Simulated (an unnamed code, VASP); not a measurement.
**One calculation of AlP, two programs**

The input INCAR:

```
  PREC = Accurate
  ENCUT = 500
  EDIFF = 1E-6
  ISMEAR = 0
  SIGMA = 0.1
  LREAL = F
  LASPH = T
  NELM = 120
  ALGO = Normal
  ISIF = 2
  LWAVE = F
  LCHARG = F
  NBANDS = 11
  GGA_COMPAT = F
```

Contents of KPOINTS:

```
Automatic mesh
0
Gamma
  6 6 6
```

The input POSCAR:

```
AlP
1.0
    0.0000000000      2.7350000000      2.7350000000
    2.7350000000      0.0000000000      2.7350000000
    2.7350000000      2.7350000000      0.0000000000
Al P
1 1
Direct
    0.0000000000      0.0000000000      0.0000000000
    0.2500000000      0.2500000000      0.2500000000
```

Input for the unnamed code:

```yaml
crystal:
  lattice:
    - [0.0, 2.735, 2.735]
    - [2.735, 0.0, 2.735]
    - [2.735, 2.735, 0.0]
  atoms:
    - { symbol: Al, position: [0.0, 0.0, 0.0] }
    - { symbol: P, position: [0.25, 0.25, 0.25] }
basis:
  ecutwfc: 420
kpoints:
  mp_grid: { grid: [6, 6, 6] }
hamiltonian:
  xc: lda
  pseudopotentials: { kind: paw, paw: { folder: soft_1 } }
scf:
  occupations: { method: gaussian, width: 0.1 }
output:
  forces: true
  stress: true
  eigenvalues: true
```

Alike in both runs: task single point; functional LDA; k mesh 6 × 6 × 6; occupations gaussian, width 0.1 eV; no spin polarisation.

```csv
,VASP,unnamed code
version,VASP 6.6.1,unnamed code
potentials or method,"VASP PAW LDA potentials, release 64 (Al, P), cutoff 500 eV","scalar-relativistic, plane waves, PAW"
valence electrons in the cell,8,8
```

|  | VASP | unnamed code | unnamed code less VASP |
| --- | --- | --- | --- |
| gap on the k mesh at the Fermi level (eV) | 1.45 | 1.45 | +0.004 |
| least direct gap on the mesh (eV) | 3.07 | 3.05 | -0.016 |
| pressure (GPa) | -1.6 | -1.7 | -0.05 |

LDA's correlation is that of Perdew and Zunger in VASP and of Perdew and Wang (1992) in the unnamed code.

Run times:

|  | unnamed code | VASP |
| --- | --- | --- |
| wall time | 0.24 s | not given |
| run on | 4 threads | 1 core |
| processor | Intel Xeon 6975P-C (Granite Rapids) | Intel Xeon 8259CL |
| launch command | `dft run input.yaml --threads 4 --pin off --max-ram 10240MiB --backend cpu --events-out ev --progress --plain --runs-dir out` | `mpirun -np 1 vasp_std > vasp.out` |

Each run was timed once on a shared host, so it is rough. A run may also have computed things that aren't shown. The unnamed code was a development build. These times show the scale of the cost.
